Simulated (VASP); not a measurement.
# In4SbAs3 (I-42m) in VASP: relaxation of cell and atoms with PBE

Aim: the relaxation of cell and atoms of In4SbAs3 with PBE.

Program: VASP 6.6.1. These are calculated values, not measurements. Logs are shortened: lines on timing, memory, paths and dates and some standing lists are left out, and cuts for length are marked.

## Step 1: The cell of the first run

It takes space group I-42m (No. 121, tetragonal). The conventional cell has a = 6.067 Å, b = 6.067 Å, c = 12.133 Å, α = 90.00°, β = 90.00°, γ = 90.00°. Within 3.5 Å of As (site symmetry -4) lie 4 In at 2.63 Å. Within 3.5 Å of As (site symmetry -42m) lie 4 In at 2.63 Å. In (site symmetry m) has 3 As at 2.63 Å and 1 Sb at 2.63 Å within 3.5 Å. Sb (site symmetry -42m) has 4 In at 2.63 Å within 3.5 Å.

## Step 2: Relaxation of cell and atoms, PBE

Input file INCAR:

```
SYSTEM = In4SbAs3
ALGO = Normal ; EDIFF = 1E-7
EDIFFG = -0.005 ; ENCUT = 500
GGA = PE ; GGA_COMPAT = .FALSE.
IBRION = 2 ; ISIF = 3
ISMEAR = -1 ; LASPH = .TRUE.
LCHARG = .FALSE. ; LREAL = .FALSE.
LWAVE = .FALSE. ; NELM = 120
NELMIN = 4 ; NSW = 80
PREC = Accurate ; SIGMA = 0.02
```

Input file KPOINTS:

```
k-points
0
G
  6 6 6
  0 0 0
```

Input file POSCAR:

```
In4SbAs3
1.0
   -3.0333117118      3.0333117118      6.0666234236
    3.0333117118     -3.0333117118      6.0666234236
    3.0333117118      3.0333117118     -6.0666234236
As In Sb
3 4 1
Direct
    0.2500000000      0.7500000000      0.5000000000
    0.5000000000      0.5000000000      0.0000000000
    0.7500000000      0.2500000000      0.5000000000
    0.8750000000      0.3750000000      0.0000000000
    0.1250000000      0.1250000000      0.5000000000
    0.3750000000      0.8750000000      0.0000000000
    0.6250000000      0.6250000000      0.5000000000
    0.0000000000      0.0000000000      0.0000000000
```

Potentials or basis: VASP PAW PBE potentials, release 64 (As, In_d, Sb).

Launch:

```console
> cat potpaw_PBE.64/As/POTCAR potpaw_PBE.64/In_d/POTCAR potpaw_PBE.64/Sb/POTCAR > POTCAR
> mpirun -np 1 vasp_std > vasp.out
```

OUTCAR:

```text
SYSTEM = In4SbAs3
   EDIFF = 1E-7
   EDIFFG = -0.005
   ENCUT = 500
   GGA = PE
   IBRION = 2
   ISIF = 3
   ISMEAR = -1
   LASPH = .TRUE.
   LREAL = .FALSE.
   NELM = 120
   NELMIN = 4
   NSW = 80
   PREC = Accurate

 ion  position               nearest neighbor table
   1  0.250  0.750  0.500-   6 2.63   5 2.63   7 2.63   4 2.63
   2  0.500  0.500  0.000-   7 2.63   6 2.63   4 2.63   5 2.63
   3  0.750  0.250  0.500-   4 2.63   5 2.63   7 2.63   6 2.63
   4  0.875  0.375  0.000-   3 2.63   2 2.63   8 2.63   1 2.63
   5  0.125  0.125  0.500-   8 2.63   2 2.63   3 2.63   1 2.63
   6  0.375  0.875  0.000-   1 2.63   3 2.63   8 2.63   2 2.63
   7  0.625  0.625  0.500-   2 2.63   3 2.63   8 2.63   1 2.63
   8  0.000  0.000  0.000-   5 2.63   4 2.63   6 2.63   7 2.63

  LATTYP: Found a body centered tetragonal cell.
 ALAT       =     6.0666234236
 C/A-ratio  =     2.0000000000

  Lattice vectors:

 A1 = (  -3.0333117118,   3.0333117118,   6.0666234236)
 A2 = (   3.0333117118,  -3.0333117118,   6.0666234236)
 A3 = (   3.0333117118,   3.0333117118,  -6.0666234236)

Analysis of symmetry for initial positions (statically):
=====================================================================
 Subroutine PRICEL returns:
 Original cell was already a primitive cell.

 Routine SETGRP: Setting up the symmetry group for a
 body centered tetragonal supercell.

 Subroutine GETGRP returns: Found  8 space group operations
 (whereof  8 operations were pure point group operations)
 out of a pool of 16 trial point group operations.

The static configuration has the point symmetry D_2d.

Analysis of symmetry for dynamics (positions and initial velocities):
=====================================================================
 Subroutine PRICEL returns:
 Original cell was already a primitive cell.

 Routine SETGRP: Setting up the symmetry group for a
 body centered tetragonal supercell.

 Subroutine GETGRP returns: Found  8 space group operations
 (whereof  8 operations were pure point group operations)
 out of a pool of 16 trial point group operations.

The dynamic configuration has the point symmetry D_2d.

 Subroutine INISYM returns: Found  8 space group operations
 (whereof  8 operations are pure point group operations),
 and found     1 'primitive' translations

----------------------------------------------------------------------------------------

                                     Primitive cell

  volume of cell :     223.2755

  direct lattice vectors                    reciprocal lattice vectors
    -3.033311712  3.033311712  6.066623424     0.000000000  0.164836340  0.082418170
     3.033311712 -3.033311712  6.066623424     0.164836340  0.000000000  0.082418170
     3.033311712  3.033311712 -6.066623424     0.164836340  0.164836340  0.000000000

  length of vectors
[... 82 lines left out ...]
   NGX,Y,Z   is equivalent  to a cutoff of  12.08, 12.08, 12.08 a.u.
   NGXF,Y,Z  is equivalent  to a cutoff of  24.16, 24.16, 24.16 a.u.
 SYSTEM =  In4SbAs3
   PREC   = accura    normal or accurate (medium, high low for compatibility)
   ISTART =      0    job   : 0-new  1-cont  2-samecut
   ICHARG =      2    charge: 1-file 2-atom 10-const
   ISPIN  =      1    spin polarized calculation?
   LNONCOLLINEAR =      F non collinear calculations
   LSORBIT =      F    spin-orbit coupling
   LASPH  =      T    aspherical Exc in radial PAW
   ENCUT  =  500.0 eV  36.75 Ry    6.06 a.u.  13.55 13.55 13.55*2*pi/ulx,y,z
   NELM   =    120;   NELMIN=  4; NELMDL= -5     # of ELM steps
   EDIFF  = 0.1E-06   stopping-criterion for ELM
   LREAL  =      F    real-space projection
   EDIFFG = -.5E-02   stopping-criterion for IOM
   NSW    =     80    number of steps for IOM
   IBRION =      2    ionic relax: 0-MD 1-quasi-New 2-CG
   NFREE  =      1    steps in history (QN), initial steepest desc. (CG)
   ISIF   =      3    stress and relaxation
   ISYM   =      2    0-nonsym 1-usesym 2-fastsym
   POTIM  = 0.5000    time-step for ionic-motion
   TEBEG  =    0.0;   TEEND  =   0.0 temperature during run
   PSTRESS=    0.0 pullay stress
   NELECT =      72.0000    total number of electrons
   NUPDOWN=      -1.0000    fix difference up-down
   EMIN   =  10.00;   EMAX   =-10.00  energy-range for DOS
   EFERMI =   0.00;   METHOD = LEGACY
   ISMEAR =    -1;   SIGMA  =   0.02  broadening in eV -4-tet -1-fermi 0-gaus
   EFERMI_NEDOS =   21; number of points for ismear=-14 and -15
   IALGO  =     38    algorithm
   IMIX   =      4    mixing-type and parameters
     AMIX     =   0.40;   BMIX     =  1.00
     AMIX_MAG =   1.60;   BMIX_MAG =  1.00
  volume/ion in A,a.u.               =      27.91       188.34
  Fermi-wavevector in a.u.,A,eV,Ry     =   1.122635  2.121473 17.147553  1.260310
  Thomas-Fermi vector in A             =   2.259296
   LORBIT       =      0    0 simple, 1 ext, 2 COOP (PROOUT), +10 PAW based schemes
   GGA     = PE    functional components
   LHFCALC =     F    Hartree Fock is set to
   AEXX    =    0.0000 exact exchange contribution
   IVDW    =     0    specifies the selected vdW correction
   LEPSILON=     F    determine dielectric tensor
   LRPA    =     F    only Hartree local field effects (RPA)
 conjugate gradient relaxation of ions
 non-spin polarized calculation
  energy-cutoff  :      500.00
  volume of cell :      223.28
 maximum number of plane-waves:      5717
   NGX = 27   NGY = 27   NGZ = 27

--------------------------------------- Ionic step        1  -------------------------------------------

 number of electron      72.0000007 magnetization

 Free energy of the ion-electron system (eV)
  ---------------------------------------------------
  ext. energy  EPLUGINS =         0.00000000
  ---------------------------------------------------
  free energy    TOTEN  =       -29.23977775 eV

  energy without entropy =      -29.23941348  energy(sigma->0) =      -29.23959561

 E-fermi :   5.1972     XC(G=0):  -9.1806

 val. band max:        5.1633120280   @ k =   0.0000   0.0000   0.0000
 cond. band min:       5.2016621271   @ k =   0.0000   0.0000   0.0000
 fundamental gap:      0.0383500991
 Fermi energy:         5.1972163067

 k-point     1 :       0.0000    0.0000    0.0000
  band No.  band energies     occupation
      1      -9.6150      2.00000
      2      -9.5490      2.00000
      3      -9.5372      2.00000
      4      -9.4273      2.00000
      5      -9.4234      2.00000
      6      -9.4234      2.00000
[... 1430 lines left out ...]
--------------------------------------- Ionic step        9  -------------------------------------------

 number of electron      71.9999992 magnetization

 Free energy of the ion-electron system (eV)
  ---------------------------------------------------
  ext. energy  EPLUGINS =         0.00000000
  ---------------------------------------------------
  free energy    TOTEN  =       -30.01757146 eV

  energy without entropy =      -30.01718931  energy(sigma->0) =      -30.01738039

 E-fermi :   4.0354     XC(G=0):  -8.6932

 val. band max:        4.0209465905   @ k =   0.0000   0.0000   0.0000
 cond. band min:       4.5251040618   @ k =   0.5000   0.5000   0.0000
 fundamental gap:      0.5041574713
 Fermi energy:         4.0353844054

 k-point     1 :       0.0000    0.0000    0.0000
  band No.  band energies     occupation
      1     -10.4411      2.00000
      2     -10.4221      2.00000
      3     -10.4028      2.00000
      4     -10.3156      2.00000
      5     -10.3156      2.00000
      6     -10.3152      2.00000
[... 1130 lines left out ...]
  FREE ENERGIE OF THE ION-ELECTRON SYSTEM (eV)
  ---------------------------------------------------
  free  energy   TOTEN  =       -30.0175714621 eV

  energy  without entropy=      -30.0171893139  energy(sigma->0) =      -30.01738039

 reached required accuracy - stopping structural energy minimisation
```

Wall time 24 min (1 thread of Intel Xeon 6975P-C (Granite Rapids), shared host); peak memory 0.61 GiB.

Results:

```
Free energy                           : -30.0176 eV
Relaxed volume                        : 31.26 Å³/atom
Relaxed cell                          : a = 7.713 Å, b = 7.713 Å, c = 7.713 Å, α = 131.77°, β = 131.77°, γ = 70.60°
Space group after relaxing (to 0.1 Å) : I-42m (No. 121)
Energy gained by relaxing             : 97.2 meV/atom
Ionic steps                           : 9
Pressure after relaxing               : 0.0 GPa
Largest force after relaxing          : 0.003 eV/Å
Band gap on the k mesh                : zero (filled and empty bands touch)
```

Forces on the atoms (eV/Å):
```
As   0.000  0.000  0.000
As   0.000  0.000  0.000
As   0.000  0.000  0.000
In  -0.002  0.002 -0.002
In  -0.002 -0.002  0.002
In   0.002 -0.002 -0.002
In   0.002  0.002  0.002
Sb   0.000  0.000  0.000
```

The path:
```csv
step,energy change (eV),largest force (eV/Å),pressure (GPa),volume (Å³)
1,0.0000,1.3292,7.14,223.28
2,-0.6280,0.2971,-2.33,265.95
3,-0.7129,0.5025,-0.46,253.41
4,-0.7559,0.2933,-0.20,251.50
5,-0.7762,0.0641,0.19,249.03
6,-0.7775,0.0297,-0.07,250.49
7,-0.7775,0.0328,-0.05,250.34
8,-0.7778,0.0106,-0.01,250.14
9,-0.7778,0.0033,0.00,250.06
```

Final structure:
```cif
data_structure
_symmetry_space_group_name_H-M 'P 1'
_symmetry_Int_Tables_number 1
_cell_length_a 7.7127
_cell_length_b 7.7127
_cell_length_c 7.7127
_cell_angle_alpha 131.767
_cell_angle_beta 131.767
_cell_angle_gamma 70.598
_cell_volume 250.06
loop_
_atom_site_label
_atom_site_type_symbol
_atom_site_fract_x
_atom_site_fract_y
_atom_site_fract_z
_atom_site_occupancy
As1 As 0.25000 0.75000 0.50000 1
As2 As 0.50000 0.50000 0.00000 1
As3 As 0.75000 0.25000 0.50000 1
In1 In 0.86822 0.38987 0.00000 1
In2 In 0.13178 0.13178 0.52165 1
In3 In 0.38987 0.86822 0.00000 1
In4 In 0.61013 0.61013 0.47835 1
Sb1 Sb 0.00000 0.00000 0.00000 1
```

Levels at points of the mesh, in eV from the Fermi level:
```
           k point  band 32  band 33  band 34  band 35  band 36  band 37  band 38  band 39  band 40  band 41
(0.00, 0.00, 0.00)    -2.10    -2.10    -0.63    -0.02    -0.01    -0.01     1.60     1.79     3.58     3.58
(0.50, 0.00, 0.00)    -1.89    -1.78    -1.63    -1.13    -0.87     2.30     2.41     2.72     2.88     3.01
(0.50, 0.50, 0.00)    -1.10    -1.03    -0.90    -0.73    -0.67     0.49     0.82     2.05     2.47     4.27
(0.50, 0.50, 0.50)    -2.02    -1.48    -1.48    -1.10    -1.10     1.44     1.64     1.82     1.82     1.99
```

Caveat: semilocal functionals underestimate gaps, and a narrow one can read as zero; spin-orbit coupling is left out, which moves the levels of the heavy elements.

The gap in the log of VASP goes by the Fermi energy; the results here count the filled bands.